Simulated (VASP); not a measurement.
Set up this calculation in VASP 6.6.1, as the native input.

| Quantity | Value |
| --- | --- |
| Task | single point |
| Functional | PBE |
| Potentials or basis | VASP PAW PBE potentials, release 64 (Ra_sv, H) |
| Cutoff | 520 eV |
| k mesh | 8 × 8 × 8 |
| Occupations | gaussian, width 0.05 eV |
| Spin | no spin polarisation |
| Dipole correction | no |
| Further INCAR settings | ALGO = Normal; EDIFF = 1e-06; NBANDS = 13 |

The structure of RaH2 lies in POSCAR:

```
RaH2
1.0
   -2.3180223969      2.3180223969      3.2720006532
    2.3180223969     -2.3180223969      3.2720006532
    2.3180223969      2.3180223969     -3.2720006532
Ra H
1 2
Direct
    0.0000000000      0.0000000000      0.0000000000
    0.7500000000      0.2500000000      0.5000000000
    0.2500000000      0.7500000000      0.5000000000
```

One way to write it, as run:

INCAR

```
SYSTEM = RaH2
PREC = Accurate ; ENCUT = 520
EDIFF = 1E-6 ; ISMEAR = 0
SIGMA = 0.05 ; LREAL = .False.
LASPH = .True. ; NELM = 100
ALGO = Normal ; ISIF = 2
LWAVE = .False. ; LCHARG = .False.
GGA = PE ; NBANDS = 13
```

KPOINTS

```
regular mesh
0
Gamma
  8 8 8
  0 0 0
```

Potentials or basis: VASP PAW PBE potentials, release 64 (Ra_sv, H).

Launch:

```bash
$ cat potpaw_PBE.64/Ra_sv/POTCAR potpaw_PBE.64/H/POTCAR > POTCAR
$ mpirun -np 1 vasp_std > vasp.out
```

Results of the run:

```json
{"Pressure": "-0.1 GPa", "Band gap on the k mesh": "1.62 eV (least direct gap 1.87 eV)"}
```

Caveat: spin-orbit coupling is left out, which moves the levels of the heavy elements.

It took 58 s on 1 thread of Intel(R) Xeon(R) 6975P-C (Granite Rapids), on a shared host, peak memory 0.25 GiB.
